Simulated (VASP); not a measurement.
Input of a VASP 6.6.1 run:

Contents of INCAR:

```
SYSTEM = Hf4Si4O15
  PREC = Accurate
  ENCUT = 520
  EDIFF = 1E-6
  ISMEAR = -1
  SIGMA = 0.01
  LREAL = .False.
  LASPH = .True.
  NELM = 120
  ALGO = Normal
  ISIF = 2
  LWAVE = .False.
  LCHARG = .False.
  NBANDS = 90
  GGA_COMPAT = .False.
```

File KPOINTS:

```
Automatic mesh
0
Gamma
  1 1 1
  0.25 0.25 0.25
```

File POSCAR:

```
Hf4Si4O15
1.0
    6.6465279200      0.0000000000      0.0000000000
    0.0000000000      6.6465279200      0.0000000000
    0.0000000000      0.0000000000      6.0147349600
Hf Si O
4 4 15
Direct
   -0.0002128200      0.0020223800     -0.0028096400
    0.5049269800      0.5019445400      0.5088256100
   -0.0088503300      0.5018154300      0.2378228800
    0.4987309000      0.0008150600      0.7535464100
    0.0294384300      0.5021644800      0.7289810200
    0.4988578900      0.0015748000      0.2534745200
   -0.0017350600      0.0014002200      0.4987581400
    0.4899944000      0.5008513400      0.0074902100
    0.0007048300      0.8167465000      0.3177155600
    0.4902847500      0.3187940400      0.8224770500
    0.6828865300      0.0022791100      0.0714188100
    0.3158720900      0.0016779400      0.0706638400
    0.8205035600      0.5021890000      0.5659536100
   -0.0002093000      0.1867272900      0.3181253300
    0.4920240700      0.6840448500      0.8238801400
    0.3122210400      0.5009675900      0.2002176700
    0.8133561300      0.0007072300      0.6802159500
    0.0018958400      0.6836362400      0.9274579500
    0.4973816900      0.1856481700      0.4361890100
    0.0051807300      0.3183878500      0.9243920600
    0.4978109000      0.8163883000      0.4349765700
    0.1827488800      0.0003909100      0.6805527600
    0.6779551700      0.4995022400      0.1826264100
```

Potentials or basis: VASP PAW LDA potentials, release 64 (Hf_pv, Si, O).

The run is started by

```console
$ cat potpaw_LDA.64/Hf_pv/POTCAR potpaw_LDA.64/Si/POTCAR potpaw_LDA.64/O/POTCAR > POTCAR
$ mpirun -np 1 vasp_std > vasp.out
```

Question: What does it give for the largest force?

Answer: 0.559 eV/Å.

Question: Predict the pressure.

Answer: -14.6 GPa.

Question: Estimate the band gap on the k mesh.

Answer: 3.28 eV.

Stress tensor (GPa, compression positive):
```
-13.36   0.00   1.26
  0.00 -14.28   0.05
  1.26   0.05 -16.25
```

Caveat: spin-orbit coupling is left out, which moves the levels of the heavy elements.

Run time: the LDA single point behind this (23 atoms in its input) took 2.9 min (wall time) on one MPI rank of Intel Xeon 8481C. The host was shared with other jobs, which can slow a run.
